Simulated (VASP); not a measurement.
# GaAsC in VASP: notebook

GaAsC is run at these levels: PBE+D3(BJ); tasks: single point.

Everything below comes from runs of VASP 6.6.1. Logs are shortened: lines on timing, memory, paths and dates and some standing lists are left out, and cuts for length are marked.

## Step 1: The cell of the first run

The cell holds a slab with vacuum, 3 atoms: a = 4.024 Å, b = 4.024 Å, c = 17.587 Å, α = 90.00°, β = 90.00°, γ = 120.00°.

## Step 2: Single point, PBE+D3(BJ), collinear spin

Contents of INCAR:

```
PREC = Accurate
ENCUT = 520
EDIFF = 1E-6
ISMEAR = 0
SIGMA = 0.05
LREAL = False
LASPH = True
NELM = 200
ALGO = Normal
ISIF = 2
LWAVE = False
LCHARG = False
ISPIN = 2
MAGMOM = 0 0 2
LORBIT = 11
LDIPOL = True
IDIPOL = 3
DIPOL = 0.5 0.5 0.290
GGA = PE
IVDW = 12
NBANDS = 22
GGA_COMPAT = False
NELMDL = -8
```

Contents of KPOINTS:

```
Automatic mesh
0
Gamma
  9 9 1
```

Contents of POSCAR:

```
GaAsC
1.0
    4.0237047014      0.0000000000      0.0000000000
   -2.0118523507      3.4846304888      0.0000000000
    0.0000000000      0.0000000000     17.5874964645
Ga As C
1 1 1
Direct
    0.3333333333      0.6666666667      0.2608385152
    0.6666666667      0.3333333333      0.2274343030
    1.2222222222     -0.2222222222      0.3819472816
```

Potentials or basis: VASP PAW PBE potentials, release 64 (Ga_d, As, C).

Run with:

```bash
> cat potpaw_PBE.64/Ga_d/POTCAR potpaw_PBE.64/As/POTCAR potpaw_PBE.64/C/POTCAR > POTCAR
> mpirun -np 1 vasp_std > vasp.out
```

OUTCAR:

```text
PREC = Accurate
   ENCUT = 520
   EDIFF = 1E-6
   ISMEAR = 0
   LREAL = False
   LASPH = True
   NELM = 200
   ISIF = 2
   ISPIN = 2
   LORBIT = 11
   GGA = PE
   IVDW = 12
   NELMDL = -8
 IVDW          = 12

 ion  position               nearest neighbor table
   1  0.333  0.667  0.261-   3 2.27   2 2.40   2 2.40   2 2.40
   2  0.667  0.333  0.227-   1 2.40   1 2.40   1 2.40
   3  0.222  0.778  0.382-   1 2.27

  LATTYP: Found a hexagonal cell.
 ALAT       =     4.0237047014
 C/A-ratio  =     4.3709709757

  Lattice vectors:

 A1 = (   4.0237047014,   0.0000000000,   0.0000000000)
 A2 = (  -2.0118523507,   3.4846304888,   0.0000000000)
 A3 = (   0.0000000000,   0.0000000000,  17.5874964645)

Analysis of symmetry for initial positions (statically):
=====================================================================
 Subroutine PRICEL returns:
 Original cell was already a primitive cell.

 Routine SETGRP: Setting up the symmetry group for a
 hexagonal supercell.

 Subroutine GETGRP returns: Found  2 space group operations
 (whereof  2 operations were pure point group operations)
 out of a pool of 24 trial point group operations.

The static configuration has the point symmetry C_1h.

Analysis of symmetry for dynamics (positions and initial velocities):
=====================================================================
 Subroutine PRICEL returns:
 Original cell was already a primitive cell.

 Routine SETGRP: Setting up the symmetry group for a
 hexagonal supercell.

 Subroutine GETGRP returns: Found  2 space group operations
 (whereof  2 operations were pure point group operations)
 out of a pool of 24 trial point group operations.

The dynamic configuration has the point symmetry C_1h.

Analysis of structural, dynamic, and magnetic symmetry:
=====================================================================
 Subroutine PRICEL returns:
 Original cell was already a primitive cell.

 Routine SETGRP: Setting up the symmetry group for a
 hexagonal supercell.

 Subroutine GETGRP returns: Found  2 space group operations
 (whereof  2 operations were pure point group operations)
 out of a pool of 24 trial point group operations.

The overall configuration has the point symmetry C_1h.

 Subroutine INISYM returns: Found  2 space group operations
 (whereof  2 operations are pure point group operations),
 and found     1 'primitive' translations

----------------------------------------------------------------------------------------

                                     Primitive cell

  volume of cell :     246.5965

  direct lattice vectors                    reciprocal lattice vectors
     4.023704701  0.000000000  0.000000000     0.248527184  0.143487237  0.000000000
    -2.011852351  3.484630489  0.000000000     0.000000000  0.286974474  0.000000000
     0.000000000  0.000000000 17.587496464     0.000000000  0.000000000  0.056858576

  length of vectors
     4.023704701  4.023704701 17.587496464     0.286974474  0.286974474  0.056858576

  position of ions in fractional coordinates (direct lattice)
     0.333333333  0.666666667  0.260838515
     0.666666667  0.333333333  0.227434303
     0.222222222  0.777777778  0.381947282

  ion indices of the primitive-cell ions
   primitive index   ion index
                 1           1
                 2           2
                 3           3

----------------------------------------------------------------------------------------

 KPOINTS: Automatic mesh

Automatic generation of k-mesh.
 Grid dimensions read from file:
 generate k-points for:    9    9    1

 Generating k-lattice:

  Cartesian coordinates                     Fractional coordinates (reciprocal lattice)
     0.027614132  0.015943026  0.000000000     0.111111111  0.000000000  0.000000000
     0.000000000  0.031886053  0.000000000     0.000000000  0.111111111  0.000000000
     0.000000000  0.000000000  0.056858576     0.000000000  0.000000000  1.000000000

  Length of vectors
     0.031886053  0.031886053  0.056858576

  Shift w.r.t. Gamma in fractional coordinates (k-lattice)
     0.000000000  0.000000000  0.000000000

 Subroutine IBZKPT returns following result:
 ===========================================

 Found     25 irreducible k-points:

 Following reciprocal coordinates:
            Coordinates               Weight
  0.000000  0.000000  0.000000      1.000000
  0.111111  0.000000  0.000000      4.000000
 -0.111111  0.111111  0.000000      2.000000
  0.222222  0.000000  0.000000      4.000000
 -0.222222  0.222222  0.000000      2.000000
  0.333333  0.000000  0.000000      4.000000
[... 16 lines left out ...]
 -0.222222 -0.444444  0.000000      4.000000
  0.444444  0.333333  0.000000      4.000000
   k-points           NKPTS =     25   k-points in BZ     NKDIM =     25   number of bands    NBANDS=     22
   number of dos      NEDOS =    301   number of ions     NIONS =      3
   total plane-waves  NPLWV = 126000
   dimension x,y,z NGX =    30 NGY =   30 NGZ =  140
   dimension x,y,z NGXF=    60 NGYF=   60 NGZF=  280
   ions per type =               1   1   1
   NGX,Y,Z   is equivalent  to a cutoff of  12.39, 12.39, 13.23 a.u.
   NGXF,Y,Z  is equivalent  to a cutoff of  24.79, 24.79, 26.47 a.u.
 SYSTEM =  unknown system
   PREC   = accura    normal or accurate (medium, high low for compatibility)
   ISTART =      0    job   : 0-new  1-cont  2-samecut
   ICHARG =      2    charge: 1-file 2-atom 10-const
   ISPIN  =      2    spin polarized calculation?
   LNONCOLLINEAR =      F non collinear calculations
   LSORBIT =      F    spin-orbit coupling
   LASPH  =      T    aspherical Exc in radial PAW
   ENCUT  =  520.0 eV  38.22 Ry    6.18 a.u.   7.48  7.48 32.70*2*pi/ulx,y,z
   NELM   =    200;   NELMIN=  2; NELMDL= -8     # of ELM steps
   EDIFF  = 0.1E-05   stopping-criterion for ELM
   LREAL  =      F    real-space projection
   EDIFFG = 0.1E-04   stopping-criterion for IOM
   NSW    =      0    number of steps for IOM
   IBRION =     -1    ionic relax: 0-MD 1-quasi-New 2-CG
   NFREE  =      0    steps in history (QN), initial steepest desc. (CG)
   ISIF   =      2    stress and relaxation
   ISYM   =      2    0-nonsym 1-usesym 2-fastsym
   POTIM  = 0.5000    time-step for ionic-motion
   TEBEG  =    0.0;   TEEND  =   0.0 temperature during run
   PSTRESS=    0.0 pullay stress
   NELECT =      22.0000    total number of electrons
   NUPDOWN=      -1.0000    fix difference up-down
   EMIN   =  10.00;   EMAX   =-10.00  energy-range for DOS
   EFERMI =   0.00;   METHOD = LEGACY
   ISMEAR =     0;   SIGMA  =   0.05  broadening in eV -4-tet -1-fermi 0-gaus
   EFERMI_NEDOS =   21; number of points for ismear=-14 and -15
   IALGO  =     38    algorithm
   IMIX   =      4    mixing-type and parameters
     AMIX     =   0.40;   BMIX     =  1.00
     AMIX_MAG =   1.60;   BMIX_MAG =  1.00
  volume/ion in A,a.u.               =      82.20       554.71
  Fermi-wavevector in a.u.,A,eV,Ry     =   0.731510  1.382353  7.280566  0.535106
  Thomas-Fermi vector in A             =   1.823744
   LORBIT       =     11    0 simple, 1 ext, 2 COOP (PROOUT), +10 PAW based schemes
   GGA     = PE    functional components
   LHFCALC =     F    Hartree Fock is set to
   AEXX    =    0.0000 exact exchange contribution
   IVDW    =    12    specifies the selected vdW correction
   LEPSILON=     F    determine dielectric tensor
   LRPA    =     F    only Hartree local field effects (RPA)
 spin polarized calculation
 Gauss-broadening in eV      SIGMA  =   0.05
  energy-cutoff  :      520.00
  volume of cell :      246.60
 maximum number of plane-waves:      6679
 NGX is ok and might be reduce to    30
   NGX = 15   NGY = 15   NGZ = 65

 number of electron      21.9999994 magnetization       1.9937537

 dipolmoment           0.000000      0.000000      0.105125 electrons x Angstroem

 Free energy of the ion-electron system (eV)
  ---------------------------------------------------
  ext. energy  EPLUGINS =         0.00000000
  ---------------------------------------------------
  free energy    TOTEN  =       -10.13861595 eV

  energy without entropy =      -10.13720844  energy(sigma->0) =      -10.13791219

 E-fermi :  -3.1641     XC(G=0):  -3.1046

 val. band max:       -3.1947539461   @ k =  -0.3333   0.3333   0.0000
 cond. band min:      -3.1370197594   @ k =  -0.3333   0.3333   0.0000
 fundamental gap:      0.0577341868
 Fermi energy:        -3.1640982279

 spin component 1

 k-point     1 :       0.0000    0.0000    0.0000
  band No.  band energies     occupation
      1     -18.2563      1.00000
      2     -18.1829      1.00000
      3     -18.1709      1.00000
      4     -18.1191      1.00000
      5     -18.1010      1.00000
      6     -15.3498      1.00000
[... 574 lines left out ...]
      6     -13.7835      1.00000
[... 14 lines left out ...]
     21       5.1567      0.00000
     22       5.8734      0.00000

 [... further k-points ...]

 spin component 2

 k-point     1 :       0.0000    0.0000    0.0000
  band No.  band energies     occupation
      1     -18.2149      1.00000
      2     -18.1765      1.00000
      3     -18.1606      1.00000
      4     -18.0947      1.00000
      5     -18.0784      1.00000
      6     -15.2627      1.00000
[... 574 lines left out ...]
      6     -13.7231      1.00000
[... 14 lines left out ...]
     21       5.6241      0.00000
     22       6.0709      0.00000

 [... further k-points ...]

------------------------ aborting loop because EDIFF is reached ----------------------------------------

 vacuum level on the upper side and lower side of the slab       (xc-potential included)         0.657        -0.658

 Edisp (eV)   -0.41732

 E8    (eV) :    -0.1829

  FORCE on cell =-STRESS in cart. coord.  units (eV):
  Direction    XX          YY          ZZ          XY          YZ          ZX
  --------------------------------------------------------------------------------------
  -------------------------------------------------------------------------------------
  Total       0.38447     0.50140    -2.53156     0.10127    -0.30135     0.52195
  in kB       2.49795     3.25769   -16.44795     0.65795    -1.95790     3.39119
  external pressure =       -3.56 kB  Pullay stress =        0.00 kB

 VOLUME and BASIS-vectors are now :
 -----------------------------------------------------------------------------
  energy-cutoff  :      520.00
  volume of cell :      246.60
      direct lattice vectors                 reciprocal lattice vectors
     4.023704701  0.000000000  0.000000000     0.248527184  0.143487237  0.000000000
    -2.011852351  3.484630489  0.000000000     0.000000000  0.286974474  0.000000000
     0.000000000  0.000000000 17.587496464     0.000000000  0.000000000  0.056858576

 POSITION                                       TOTAL-FORCE (eV/Angst)
 -----------------------------------------------------------------------------------
     -0.00000      2.32309      4.58750        -0.195942      0.113127      1.305261
      2.01185      1.16154      4.00000        -0.038536      0.022249     -0.094193
     -0.67062      2.71027      6.71750         0.234478     -0.135376     -1.211068
 -----------------------------------------------------------------------------------
    total drift:                               -0.000002      0.000001     -0.000561

  FREE ENERGIE OF THE ION-ELECTRON SYSTEM (eV)
  ---------------------------------------------------
  free  energy   TOTEN  =       -10.5559318884 eV

  energy  without entropy=      -10.5545243787  energy(sigma->0) =      -10.55522813

 vacuum level on the upper side and lower side of the slab         2.709         1.356

 total charge

# of ion       s       p       d       tot
------------------------------------------
    1        0.891   0.766  10.001  11.659
    2        1.240   1.515   0.026   2.781
    3        1.015   1.023   0.000   2.038
--------------------------------------------------
tot          3.147   3.305  10.026  16.478

 magnetization (x)

# of ion       s       p       d       tot
------------------------------------------
    1       -0.002   0.058   0.017   0.074
    2        0.002  -0.046   0.001  -0.043
    3        0.047   0.916   0.000   0.962
--------------------------------------------------
tot          0.047   0.928   0.019   0.993
```

Run time: 12 min. Hardware: 1 thread of Intel Xeon 8259CL, shared host; peak memory 0.59 GiB.

Results:

```
Free energy                                           : -10.5559 eV
Largest force                                         : 1.325 eV/Å
Band gap on the k mesh                                : 0.06 eV
Net moment                                            : 1.99 μB per cell
Site moments                                          : Ga +0.07; As -0.04; C +0.96 μB
Valence electrons inside the program's atomic spheres : Ga 11.66; As 2.78; C 2.04
Dispersion energy per atom                            : -0.139 eV
```

Forces on the atoms (eV/Å):
```
Ga  -0.196  0.113  1.305
As  -0.039  0.022 -0.094
C    0.234 -0.135 -1.211
```

Levels at points of the mesh, in eV from the valence-band top:
Spin up:
| k point | band 8 | band 9 | band 10 | band 11 | band 12 | band 13 | band 14 | band 15 | band 16 | band 17 |
| --- | --- | --- | --- | --- | --- | --- | --- | --- | --- | --- |
| (0.00, 0.00, 0.00) | -3.30 | -1.17 | -1.02 | -0.46 | -0.06 | 0.26 | 0.95 | 3.98 | 4.34 | 4.48 |
Spin down:
```csv
k point,band 8,band 9,band 10,band 11,band 12,band 13
"(0.00, 0.00, 0.00)",-2.59,-0.98,-0.95,0.20,1.68,2.38
```

## Step 3: Single point, PBE+D3(BJ), collinear spin

Contents of INCAR:

```
SYSTEM = GaAsC
  ALGO = Normal
  DIPOL = 0.5 0.5 0.307
  EDIFF = 1E-6
  ENCUT = 520
  GGA = PE
  GGA_COMPAT = .False.
  IDIPOL = 3
  ISIF = 2
  ISMEAR = 0
  ISPIN = 2
  IVDW = 12
  LASPH = .True.
  LCHARG = .False.
  LDIPOL = .True.
  LORBIT = 11
  LREAL = .False.
  LWAVE = .False.
  MAGMOM = 0 0 2
  NBANDS = 22
  NELM = 200
  NELMDL = -8
  PREC = Accurate
  SIGMA = 0.05
```

Contents of KPOINTS:

```
k-points
0
Gamma
  9 9 1
  0 0 0
```

Edit POSCAR of step 2 so:

```diff
@@ -10,2 +10,2 @@
     0.6666666667      0.3333333333      0.2274343030
-    1.2222222222     -0.2222222222      0.3819472816
+    1.2222222222     -0.2222222222      0.4331199998
```

Potentials or basis: VASP PAW PBE potentials, release 64 (Ga_d, As, C).

Run with:

```bash
> cat potpaw_PBE.64/Ga_d/POTCAR potpaw_PBE.64/As/POTCAR potpaw_PBE.64/C/POTCAR > POTCAR
> mpirun -np 1 vasp_std > vasp.out
```

OUTCAR:

```text
SYSTEM = GaAsC
   EDIFF = 1E-6
   ENCUT = 520
   GGA = PE
   ISIF = 2
   ISMEAR = 0
   ISPIN = 2
   IVDW = 12
   LASPH = .True.
   LORBIT = 11
   LREAL = .False.
   NELM = 200
   NELMDL = -8
   PREC = Accurate
 IVDW          = 12

 ion  position               nearest neighbor table
   1  0.333  0.667  0.261-   2 2.40   2 2.40   2 2.40
   2  0.667  0.333  0.227-   1 2.40   1 2.40   1 2.40
   3  0.222  0.778  0.433-

  LATTYP: Found a hexagonal cell.
 ALAT       =     4.0237047014
 C/A-ratio  =     4.3709709757
[... 1434 lines left out ...]
  energy-cutoff  :      520.00
  volume of cell :      246.60
      direct lattice vectors                 reciprocal lattice vectors
     4.023704701  0.000000000  0.000000000     0.248527184  0.143487237  0.000000000
    -2.011852351  3.484630489  0.000000000     0.000000000  0.286974474  0.000000000
     0.000000000  0.000000000 17.587496464     0.000000000  0.000000000  0.056858576

 POSITION                                       TOTAL-FORCE (eV/Angst)
 -----------------------------------------------------------------------------------
     -0.00000      2.32309      4.58750        -0.092797      0.053576      0.597921
      2.01185      1.16154      4.00000        -0.000339      0.000196     -0.073292
     -0.67062      2.71027      7.61750         0.093136     -0.053772     -0.524629
 -----------------------------------------------------------------------------------
    total drift:                                0.000020     -0.000012     -0.000517

  FREE ENERGIE OF THE ION-ELECTRON SYSTEM (eV)
  ---------------------------------------------------
  free  energy   TOTEN  =        -9.6633302623 eV

  energy  without entropy=       -9.6581496689  energy(sigma->0) =       -9.66073997

 vacuum level on the upper side and lower side of the slab         2.402         1.701

 total charge

# of ion       s       p       d       tot
------------------------------------------
    1        0.924   0.707   9.980  11.611
    2        1.234   1.532   0.025   2.791
    3        1.042   0.952   0.000   1.994
--------------------------------------------------
tot          3.200   3.191  10.005  16.396

 magnetization (x)

# of ion       s       p       d       tot
------------------------------------------
    1       -0.001   0.007   0.002   0.008
    2       -0.001  -0.018   0.000  -0.020
    3        0.037   0.931   0.000   0.968
--------------------------------------------------
tot          0.035   0.920   0.002   0.957
```

OSZICAR:

```text
N       E                     dE             d eps       ncg     rms          rms(c)
DAV:   1     0.119942038525E+03    0.11994E+03   -0.88010E+03  2208   0.809E+02
DAV:   2     0.524996602100E+01   -0.11469E+03   -0.11038E+03  2674   0.193E+02
DAV:   3    -0.893902091646E+01   -0.14189E+02   -0.13958E+02  2974   0.668E+01
[... 25 lines left out ...]
DAV:  29    -0.928677141122E+01   -0.13402E-04   -0.56495E-07  1972   0.206E-03    0.913E-04
DAV:  30    -0.928677662131E+01   -0.52101E-05   -0.21221E-07  2072   0.153E-03    0.356E-04
DAV:  31    -0.928677935288E+01   -0.27316E-05   -0.73044E-08  2064   0.989E-04    0.335E-04
DAV:  32    -0.928678177112E+01   -0.24182E-05   -0.55387E-08  1936   0.778E-04    0.374E-04
DAV:  33    -0.928678320600E+01   -0.14349E-05   -0.32317E-08  1958   0.535E-04    0.178E-04
DAV:  34    -0.928678399899E+01   -0.79299E-06   -0.17500E-08  1974   0.499E-04
   1 F= -.96633303E+01 E0= -.96607400E+01  d E =-.518059E-02  mag=     2.0000
```

stdout:

```text
POSCAR found type information on POSCAR GaAsC
 POSCAR found :  3 types and       3 ions
 scaLAPACK will be used
 LDA part: xc-table for (Slater+PW92), standard interpolation
 POSCAR, INCAR and KPOINTS ok, starting setup
 FFT: planning ... GRIDC
 FFT: planning ... GRID_SOFT
 FFT: planning ... GRID
 WAVECAR not read
 entering main loop
```

Run time: 13 min. Hardware: 1 thread of Intel Xeon 8259CL, shared host; peak memory 0.6 GiB.

What came out:

| Item | Value |
| --- | --- |
| Free energy | -9.6633 eV |
| Largest force | 0.607 eV/Å |
| Band gap on the k mesh | zero (filled and empty bands overlap) |
| Net moment | 2.00 μB per cell |
| Site moments | Ga +0.01; As -0.02; C +0.97 μB |
| Valence electrons inside the program's atomic spheres | Ga 11.61; As 2.79; C 1.99 |
| Dispersion energy per atom | -0.126 eV |

Forces on the atoms (eV/Å):
```
Ga  -0.093  0.054  0.598
As   0.000  0.000 -0.073
C    0.093 -0.054 -0.525
```

(Continued in part 2 of 2.)

The gap in the log of VASP goes by the Fermi energy; the results here count the filled bands.